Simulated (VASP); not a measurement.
Set up this calculation in VASP 6.6.1, as the native input.

| Quantity | Value |
| --- | --- |
| Task | single point |
| Functional | LDA |
| Potentials or basis | VASP PAW LDA potentials, release 64 (In_d, Ga_d, Te) |
| Cutoff | 500 eV |
| k mesh | 4 × 4 × 4 |
| Occupations | gaussian, width 0.01 eV |
| Spin | no spin polarisation |
| Dipole correction | no |
| Further INCAR settings | ALGO = Normal; EDIFF = 1e-06; NBANDS = 48 |

The structure of InGaTe2 lies in POSCAR:

```
InGaTe2
1.0
    6.9535897923      0.0000001169      0.0000002383
   -3.6093997962      5.9434538874      0.0000002383
   -1.6720952058     -2.9717273712      6.0601439796
In Ga Te
2 2 4
Direct
    0.7500000000      0.7500000000      0.0000000000
    0.2500000000      0.2500000000      0.0000000000
    0.2500000000      0.7500000000      0.5000000000
    0.7500000000      0.2500000000      0.5000000000
    0.1713270000      0.6713270000      0.8426540000
    0.6713270000      0.8286730000      0.5000000000
    0.3286730000      0.1713270000      0.5000000000
    0.8286730000      0.3286730000      0.1573460000
```

These files were run (other wordings do the same):

INCAR

```
PREC     = Accurate       # precision mode
ENCUT    = 500            # plane-wave cutoff, eV
EDIFF    = 1E-6           # SCF threshold, eV
ISMEAR   = 0              # smearing method
SIGMA    = 0.01           # smearing width, eV
LREAL    = F              # projectors in reciprocal space
LASPH    = T              # aspherical terms in the spheres
NELM     = 120            # most SCF steps
ALGO     = Normal         # electronic algorithm
ISIF     = 2              # what is computed and relaxed
LWAVE    = F              # write WAVECAR
LCHARG   = F              # write CHGCAR
NBANDS   = 48             # bands
GGA_COMPAT= F
```

KPOINTS

```
Automatic mesh
0
Gamma
  4 4 4
```

Potentials or basis: VASP PAW LDA potentials, release 64 (In_d, Ga_d, Te).

Launch:

```bash
$ cat potpaw_LDA.64/In_d/POTCAR potpaw_LDA.64/Ga_d/POTCAR potpaw_LDA.64/Te/POTCAR > POTCAR
$ mpirun -np 1 vasp_std > vasp.out
```

It gave:

- Pressure: -3.6 GPa
- Largest force: 0.259 eV/Å
- Band gap on the k mesh: 0.12 eV

Caveat: the cell stands under tension; spin-orbit coupling is left out, which moves the levels of the heavy elements.

It took 3.8 min on 1 thread of Intel Xeon 8481C, with other jobs on the host, peak memory 0.38 GiB.
